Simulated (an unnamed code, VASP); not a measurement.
**Na in VASP and in the unnamed code**

```
Na
1.0
    -2.09829    2.09829    2.09829
     2.09829   -2.09829    2.09829
     2.09829    2.09829   -2.09829
Na
1
Direct
  0.00000 0.00000 0.00000
```

Alike in both runs: functional PBE; k mesh 14 × 14 × 14; occupations gaussian, width 0.1 eV; no spin polarisation.

The unnamed code relaxed the structure, and its values are those at the end. VASP's run is a single point on that final structure, the one shown.

```csv
,VASP,unnamed code
version,VASP 6.6.1,unnamed code
potentials or method,"VASP PAW PBE potentials, release 64 (Na_pv)","scalar-relativistic, plane waves, PAW"
plane-wave cutoff (eV),500,420
valence electrons in the cell,7,9
```

```tsv
	VASP	unnamed code	unnamed code less VASP
gap on the k mesh at the Fermi level (eV)	none	none	-
pressure (GPa)	0.0	0.0	+0.04
```

A gap of «none» marks a metal or a gap that the smearing closes. The functional is the same, so the differences come from potentials, cutoffs and numerics. VASP's potentials hold 7 valence electrons a cell and the unnamed code's 9, so a difference there can come from the potentials and not from the codes.

How long it took:

- unnamed code: 3 s of wall time on 4 threads of an Intel Xeon at 2.7 GHz, started by `dft run input.yaml --threads 4 --pin off --max-ram 6144MiB --backend cpu --events-out ev --progress --plain --runs-dir out`.

Each time is that of a single run on a shared host, so it is rough. The unnamed code's time covers its whole relaxation, of 4 steps. The unnamed code was a development build. These times show the scale of the cost.
